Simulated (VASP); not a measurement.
# HfSi16H4Cl7 in VASP: single point with PBEsol

Aim: the single point of HfSi16H4Cl7 with PBEsol.

All numbers are computed with VASP 6.6.1; they aren't measurements. Logs are shortened: lines on timing, memory, paths and dates and some standing lists are left out, and cuts for length are marked.

### Step 1. The cell of the first run

The cell holds a slab with vacuum, 28 atoms: a = 7.679 Å, b = 7.679 Å, c = 20.579 Å, α = 90.00°, β = 90.00°, γ = 60.00°.

### Step 2. Single point, PBEsol, collinear spin

INCAR reads:

```
PREC = Accurate
ENCUT = 400
EDIFF = 1E-6
ISMEAR = -1
SIGMA = 0.02
LREAL = False
LASPH = True
NELM = 200
ALGO = Normal
ISIF = 2
LWAVE = False
LCHARG = True
ISPIN = 2
MAGMOM = 0 0 0 0 0 0 0 0 0 0 0 0 0 0 0 0 0 0 0 0 0 0 0 0 0 0 0 1
LORBIT = 11
LMAXMIX = 4
GGA = PS
LELF = True
LVHAR = True
NBANDS = 88
GGA_COMPAT = False
NELMDL = -8
```

KPOINTS reads:

```
Automatic mesh
0
Gamma
  2 2 1
```

POSCAR reads:

```
HfSi16H4Cl7
1.0
    7.6791800000      0.0000000000      0.0000000000
    3.8395900000      6.6503650000      0.0000000000
    0.0000000000      0.0000000000     20.5787650000
H Si Cl Hf
4 16 7 1
Direct
    0.1666668792      0.1666675438      0.0485937810
    0.6666681814      0.1666675438      0.0485937810
    0.1666662146      0.6666701752      0.0485937810
    0.6666675168      0.6666701752      0.0485937810
    0.1666668792      0.1666675438      0.1214844525
    0.6666681814      0.1666675438      0.1214844525
    0.1666662146      0.6666701752      0.1214844525
    0.6666675168      0.6666701752      0.1214844525
   -0.1828124437      0.3545820417      0.1491245952
    0.3483083835      0.3128399719      0.1527253944
   -0.1588674237      0.8307062845      0.1487844387
    0.3359522653      0.8449761780      0.1559665996
   -0.1753960032      0.3565217849      0.2657156540
    0.3012611446      0.3668520450      0.2679218116
   -0.1882447112      0.8947478823      0.2609194478
    0.3198104983      0.8645239773      0.2707159540
   -0.0013026978      0.0229461090      0.3068357115
    0.4856408394      0.0418473272      0.3037305689
   -0.0298881406      0.5554281607      0.2922624365
    0.4736123356      0.5318655442      0.3032835061
    0.4633024025      0.0602974423      0.4022496005
   -0.0363059999      0.5876669927      0.3905482180
    0.4504209717      0.5163927093      0.4044800550
   -0.2880457321      0.8912292784      0.5666520804
    0.1890621443      0.5307227498      0.5465342551
    0.1157039073      1.0520625560      0.5581676063
    0.0507425564      0.7812653892      0.7099114062
    0.0139749608      0.8350068004      0.6027572597
```

Potentials or basis: VASP PAW PBE potentials, release 64 (H, Si, Cl, Hf_pv).

On the command line:

```
$ cat potpaw_PBE.64/H/POTCAR potpaw_PBE.64/Si/POTCAR potpaw_PBE.64/Cl/POTCAR potpaw_PBE.64/Hf_pv/POTCAR > POTCAR
$ mpirun -np 1 vasp_std > vasp.out
```

OUTCAR:

```text
PREC = Accurate
   ENCUT = 400
   EDIFF = 1E-6
   ISMEAR = -1
   LREAL = False
   LASPH = True
   NELM = 200
   ISIF = 2
   ISPIN = 2
   LORBIT = 11
   GGA = PS
   NELMDL = -8

 ion  position               nearest neighbor table
   1  0.167  0.167  0.049-   5 1.50
   2  0.667  0.167  0.049-   6 1.50
   3  0.167  0.667  0.049-   7 1.50
   4  0.667  0.667  0.049-   8 1.50
   5  0.167  0.167  0.121-   1 1.50  12 2.25  10 2.28   9 2.39
   6  0.667  0.167  0.121-   2 1.50  10 2.21  11 2.30   9 2.33
   7  0.167  0.667  0.121-   3 1.50  11 2.24  12 2.42  10 2.44
   8  0.667  0.667  0.121-   4 1.50   9 2.15  12 2.31  11 2.32
   9  0.817  0.355  0.149-   8 2.15   6 2.33   5 2.39  13 2.40
  10  0.348  0.313  0.153-   6 2.21   5 2.28  14 2.40   7 2.44
  11  0.841  0.831  0.149-   7 2.24   6 2.30   8 2.32  15 2.35
  12  0.336  0.845  0.156-   5 2.25   8 2.31  16 2.37   7 2.42
  13  0.825  0.357  0.266-  19 2.36  17 2.37   9 2.40  20 2.46
  14  0.301  0.367  0.268-  19 2.27  18 2.29  20 2.36  10 2.40
  15  0.812  0.895  0.261-  17 2.31  18 2.34  11 2.35  19 2.35
  16  0.320  0.865  0.271-  17 2.26  20 2.31  12 2.37  18 2.38
  17  0.999  0.023  0.307-  16 2.26  15 2.31  13 2.37
  18  0.486  0.042  0.304-  21 2.03  14 2.29  15 2.34  16 2.38
  19  0.970  0.555  0.292-  22 2.04  14 2.27  15 2.35  13 2.36
  20  0.474  0.532  0.303-  23 2.10  16 2.31  14 2.36  13 2.46
  21  0.463  0.060  0.402-  18 2.03
  22  0.964  0.588  0.391-  19 2.04
  23  0.450  0.516  0.404-  20 2.10
  24  0.712  0.891  0.567-  28 2.26
  25  0.189  0.531  0.547-  28 2.34
  26  0.116  0.052  0.558-  28 2.35
  27  0.051  0.781  0.710-  28 2.24
  28  0.014  0.835  0.603-  27 2.24  24 2.26  25 2.34  26 2.35

  LATTYP: Found a hexagonal cell.
 ALAT       =     7.6791800344
 C/A-ratio  =     2.6798128065

  Lattice vectors:

 A1 = (  -3.8395900000,  -6.6503650000,   0.0000000000)
 A2 = (   7.6791800000,   0.0000000000,   0.0000000000)
 A3 = (   0.0000000000,   0.0000000000,  20.5787650000)

Analysis of symmetry for initial positions (statically):
=====================================================================
 Subroutine PRICEL returns:
 Original cell was already a primitive cell.

 Routine SETGRP: Setting up the symmetry group for a
 hexagonal supercell.

 Subroutine GETGRP returns: Found  1 space group operations
 (whereof  1 operations were pure point group operations)
 out of a pool of 24 trial point group operations.

The static configuration has the point symmetry C_1 .

Analysis of symmetry for dynamics (positions and initial velocities):
=====================================================================
 Subroutine PRICEL returns:
 Original cell was already a primitive cell.

 Routine SETGRP: Setting up the symmetry group for a
 hexagonal supercell.

 Subroutine GETGRP returns: Found  1 space group operations
 (whereof  1 operations were pure point group operations)
 out of a pool of 24 trial point group operations.

The dynamic configuration has the point symmetry C_1 .

Analysis of structural, dynamic, and magnetic symmetry:
=====================================================================
 Subroutine PRICEL returns:
 Original cell was already a primitive cell.

 Routine SETGRP: Setting up the symmetry group for a
 hexagonal supercell.

 Subroutine GETGRP returns: Found  1 space group operations
 (whereof  1 operations were pure point group operations)
 out of a pool of 24 trial point group operations.

The overall configuration has the point symmetry C_1 .

 Subroutine INISYM returns: Found  1 space group operations
 (whereof  1 operations are pure point group operations),
 and found     1 'primitive' translations

----------------------------------------------------------------------------------------

                                     Primitive cell

  volume of cell :    1050.9442

  direct lattice vectors                    reciprocal lattice vectors
     7.679180000  0.000000000  0.000000000     0.130222237 -0.075183843  0.000000000
     3.839590000  6.650365000  0.000000000     0.000000000  0.150367687  0.000000000
     0.000000000  0.000000000 20.578765000     0.000000000  0.000000000  0.048593781

  length of vectors
     7.679180000  7.679180034 20.578765000     0.150367687  0.150367687  0.048593781

[... 97 lines left out ...]
   dimension x,y,z NGXF=   100 NGYF=  100 NGZF=  280
   ions per type =               4  16   7   1
   NGX,Y,Z   is equivalent  to a cutoff of  10.82, 10.82, 11.31 a.u.
   NGXF,Y,Z  is equivalent  to a cutoff of  21.65, 21.65, 22.62 a.u.
 SYSTEM =  unknown system
   PREC   = accura    normal or accurate (medium, high low for compatibility)
   ISTART =      0    job   : 0-new  1-cont  2-samecut
   ICHARG =      2    charge: 1-file 2-atom 10-const
   ISPIN  =      2    spin polarized calculation?
   LNONCOLLINEAR =      F non collinear calculations
   LSORBIT =      F    spin-orbit coupling
   LASPH  =      T    aspherical Exc in radial PAW
   ENCUT  =  400.0 eV  29.40 Ry    5.42 a.u.  12.52 12.52 33.56*2*pi/ulx,y,z
   NELM   =    200;   NELMIN=  2; NELMDL= -8     # of ELM steps
   EDIFF  = 0.1E-05   stopping-criterion for ELM
   LREAL  =      F    real-space projection
   EDIFFG = 0.1E-04   stopping-criterion for IOM
   NSW    =      0    number of steps for IOM
   IBRION =     -1    ionic relax: 0-MD 1-quasi-New 2-CG
   NFREE  =      0    steps in history (QN), initial steepest desc. (CG)
   ISIF   =      2    stress and relaxation
   ISYM   =      2    0-nonsym 1-usesym 2-fastsym
   POTIM  = 0.5000    time-step for ionic-motion
   TEBEG  =    0.0;   TEEND  =   0.0 temperature during run
   PSTRESS=    0.0 pullay stress
   NELECT =     127.0000    total number of electrons
   NUPDOWN=      -1.0000    fix difference up-down
   EMIN   =  10.00;   EMAX   =-10.00  energy-range for DOS
   EFERMI =   0.00;   METHOD = LEGACY
   ISMEAR =    -1;   SIGMA  =   0.02  broadening in eV -4-tet -1-fermi 0-gaus
   EFERMI_NEDOS =   21; number of points for ismear=-14 and -15
   IALGO  =     38    algorithm
   IMIX   =      4    mixing-type and parameters
     AMIX     =   0.40;   BMIX     =  1.00
     AMIX_MAG =   1.60;   BMIX_MAG =  1.00
  volume/ion in A,a.u.               =      37.53       253.29
  Fermi-wavevector in a.u.,A,eV,Ry     =   0.809375  1.529496  8.913001  0.655087
  Thomas-Fermi vector in A             =   1.918354
   LORBIT       =     11    0 simple, 1 ext, 2 COOP (PROOUT), +10 PAW based schemes
   GGA     = PS    functional components
   LHFCALC =     F    Hartree Fock is set to
   AEXX    =    0.0000 exact exchange contribution
   IVDW    =     0    specifies the selected vdW correction
   LEPSILON=     F    determine dielectric tensor
   LRPA    =     F    only Hartree local field effects (RPA)
 spin polarized calculation
  energy-cutoff  :      400.00
  volume of cell :     1050.94
 maximum number of plane-waves:     19099
   NGX = 25   NGY = 25   NGZ = 67

 number of electron     126.9999992 magnetization       1.0000694

 Free energy of the ion-electron system (eV)
  ---------------------------------------------------
  ext. energy  EPLUGINS =         0.00000000
  ---------------------------------------------------
  free energy    TOTEN  =      -137.77215725 eV

  energy without entropy =     -137.77214979  energy(sigma->0) =     -137.77215352

 E-fermi :  -0.1555     XC(G=0):  -5.5242

 val. band max:       -0.3524282164   @ k =   0.0000   0.0000   0.0000
 cond. band min:       0.0377254138   @ k =   0.0000   0.0000   0.0000
 fundamental gap:      0.3901536303
 Fermi energy:        -0.1554526358

 spin component 1

 k-point     1 :       0.0000    0.0000    0.0000
  band No.  band energies     occupation
      1     -32.1724      1.00000
      2     -32.1343      1.00000
      3     -32.0713      1.00000
      4     -16.1610      1.00000
      5     -16.1261      1.00000
      6     -15.9663      1.00000
[... 301 lines left out ...]
     74       2.5834      0.00000
     75       2.7276      0.00000
 Fermi energy:        -0.1554526358

 spin component 2

 k-point     1 :       0.0000    0.0000    0.0000
  band No.  band energies     occupation
      1     -32.1724      1.00000
      2     -32.1343      1.00000
      3     -32.0713      1.00000
      4     -16.1590      1.00000
      5     -16.1257      1.00000
      6     -15.9626      1.00000
[... 301 lines left out ...]
     74       2.5882      0.00000
     75       2.7479      0.00000
 [bands above 75 left out]

------------------------ aborting loop because EDIFF is reached ----------------------------------------

  FORCE on cell =-STRESS in cart. coord.  units (eV):
  Direction    XX          YY          ZZ          XY          YZ          ZX
  --------------------------------------------------------------------------------------
  -------------------------------------------------------------------------------------
  Total        7.4274697      7.3974261      9.2374382     -3.6714963     -4.8887114      0.1869522
  in kB       11.3232693     11.2774675     14.0825886     -5.5972414     -7.4529009      0.2850109
  external PRESSURE =      12.2277751 kB  Pullay stress =       0.0000000 kB

 VOLUME and BASIS-vectors are now :
 -----------------------------------------------------------------------------
  energy-cutoff  :      400.00
  volume of cell :     1050.94
      direct lattice vectors                 reciprocal lattice vectors
     7.679180000  0.000000000  0.000000000     0.130222237 -0.075183843  0.000000000
     3.839590000  6.650365000  0.000000000     0.000000000  0.150367687  0.000000000
     0.000000000  0.000000000 20.578765000     0.000000000  0.000000000  0.048593781

 POSITION                                       TOTAL-FORCE (eV/Angst)
 -----------------------------------------------------------------------------------
      1.91980      1.10840      1.00000         0.022007     -0.059058     -0.198067
      5.75940      1.10840      1.00000        -0.067675      0.195562     -0.266981
      3.83960      4.43360      1.00000         0.054240      0.097849     -0.191411
      7.67920      4.43360      1.00000        -0.056163      0.119184     -0.230842
      1.91980      1.10840      2.50000        -0.627646      0.762615     -0.777875
      5.75940      1.10840      2.50000         0.998160     -0.485529     -1.253012
[... 20 lines left out ...]
      3.38940      5.19570     14.60910         0.070530     -0.103096      1.208197
      3.31340      5.55310     12.40400         0.638240     -0.580255     -2.373753
 -----------------------------------------------------------------------------------
    total drift:                                0.000551     -0.000116      0.000659

  FREE ENERGIE OF THE ION-ELECTRON SYSTEM (eV)
  ---------------------------------------------------
  free  energy   TOTEN  =      -137.7721572463 eV

  energy  without entropy=     -137.7721497937  energy(sigma->0) =     -137.77215352

 total charge

# of ion       s       p       d       tot
------------------------------------------
    1        0.552   0.013   0.000   0.565
    2        0.554   0.013   0.000   0.567
    3        0.551   0.013   0.000   0.564
    4        0.550   0.013   0.000   0.563
    5        0.740   1.000   0.000   1.740
    6        0.741   1.014   0.000   1.755
[... 20 lines left out ...]
   27        1.596   3.540   0.000   5.136
   28        0.352   6.522   1.611   8.485
--------------------------------------------------
tot         25.686  46.569   1.611  73.866

 magnetization (x)

# of ion       s       p       d       tot
------------------------------------------
    1        0.001  -0.000   0.000   0.001
    2        0.002   0.000   0.000   0.002
    3        0.002  -0.000   0.000   0.002
    4        0.008   0.000   0.000   0.008
    5       -0.000  -0.001   0.000  -0.001
    6        0.000  -0.001   0.000  -0.001
[... 20 lines left out ...]
   27       -0.000  -0.000   0.000  -0.000
   28        0.000   0.000   0.000   0.000
--------------------------------------------------
tot          0.079   0.285   0.000   0.365
```

Run time: 47 min. Hardware: 1 thread of Intel Xeon 8259CL, shared host; peak memory 1.2 GiB.

What came out:

| Item | Value |
| --- | --- |
| Free energy | -137.7722 eV |
| Largest force | 3.220 eV/Å |
| Band gap on the k mesh | 0.39 eV |
| Net moment | 1.00 μB per cell |
| Site moments | H +0.00, +0.01 (each value once); Si -0.00, +0.02, +0.00, +0.01, +0.24 (each value once); Cl +0.00, -0.00 (each value once); Hf +0.00 μB |
| Valence electrons inside the program's atomic spheres | H 0.56, 0.57 (each value once); Si 1.74, 1.75, 1.71, 1.78, 1.73, 1.67, 1.72, 1.66, 1.68, 1.62 (each value once); Cl 5.11, 5.12, 5.09, 5.14 (each value once); Hf 8.48 |

Forces on the atoms (eV/Å):
```
H    0.022 -0.059 -0.198
H   -0.068  0.196 -0.267
H    0.054  0.098 -0.191
H   -0.056  0.119 -0.231
Si  -0.628  0.763 -0.778
Si   0.998 -0.486 -1.253
Si   1.440 -1.039 -0.257
Si   0.131  2.079 -1.040
Si   0.438 -2.737  1.638
Si  -0.893  2.072  1.153
Si  -0.611  0.758  0.822
Si  -1.070 -0.936  0.522
Si  -0.543  0.389  0.212
Si   1.102 -0.071 -1.143
Si  -0.089 -0.853  0.025
Si   0.887 -0.226 -0.330
Si  -0.423  0.978 -0.180
Si  -0.627 -0.249 -0.281
Si  -0.841  0.224 -0.009
Si   0.436 -0.734  0.195
Cl   0.095 -0.294  0.727
Cl  -0.116 -0.115  1.096
Cl   0.363  0.130 -0.289
Cl  -0.437  0.514  0.134
Cl   0.295  0.539  0.638
Cl  -0.569 -0.376  0.450
Cl   0.071 -0.103  1.208
Hf   0.638 -0.580 -2.374
```

Caveat: the k points lie up to 0.47 Å⁻¹ apart; the atoms stand as in a frame of molecular dynamics; the PAW data sets were made with another functional, which shifts forces and pressure a little; spin-orbit coupling is left out, which moves the levels of the heavy elements.
